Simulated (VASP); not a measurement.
Runs of VASP 6.6.1 on YTe. The structure is that of space group F-43m (No. 216), or close to it. The cells are those of the table. 

```csv
level,potentials or basis,cell,k mesh,cutoff (eV),gap on the mesh (eV),pressure (GPa)
RPBE,"VASP PAW PBE potentials, release 64 (Y_sv, Te)","a = 4.844 Å, angles 60.0°, 2 atoms",8 × 8 × 8,500,none,1.4
r2SCAN,"VASP PAW PBE potentials, release 64 (Y_sv, Te)","a = 4.811 Å, angles 60.0°, 2 atoms",8 × 8 × 8,550,none,0.9
PBE,"VASP PAW PBE potentials, release 64 (Y_sv, Te)","a = 4.857 Å, angles 60.0°, 2 atoms",6 × 6 × 6,500,none,(a)
LDA,"VASP PAW LDA potentials, release 64 (Y_sv, Te)","a = 4.844 Å, angles 60.0°, 2 atoms",8 × 8 × 8,500,none,-2.4
```

Alike in all rows: task single point; no spin polarisation; smearing gaussian 0.05 eV.

Q: Estimate the missing entries.

A: (a) 0.0.

Caveats: spin-orbit coupling is left out, which moves the levels of the heavy elements; an odd number of electrons without spin polarisation forces a metal; a magnetic or distorted state may lie lower; the PAW data sets were made with another functional, which shifts forces and pressure a little (at least some runs).

A k mesh can miss the band edges, and the runs leave out spin-orbit coupling on Te, Y.

A gap of «none» marks levels without a gap at the run's occupations.

Wall-clock times with 2 atoms in the input: PBE single point, 20 s; LDA single point, 36 s; RPBE single point, 46 s; r2SCAN single point, 5.8 min. They ran on one MPI rank of AMD EPYC (Zen 3) or Intel Xeon 8481C. Launch command: `mpirun -np 1 vasp_std > vasp.out`. This isn't a like-for-like benchmark. The hosts were shared with other jobs.
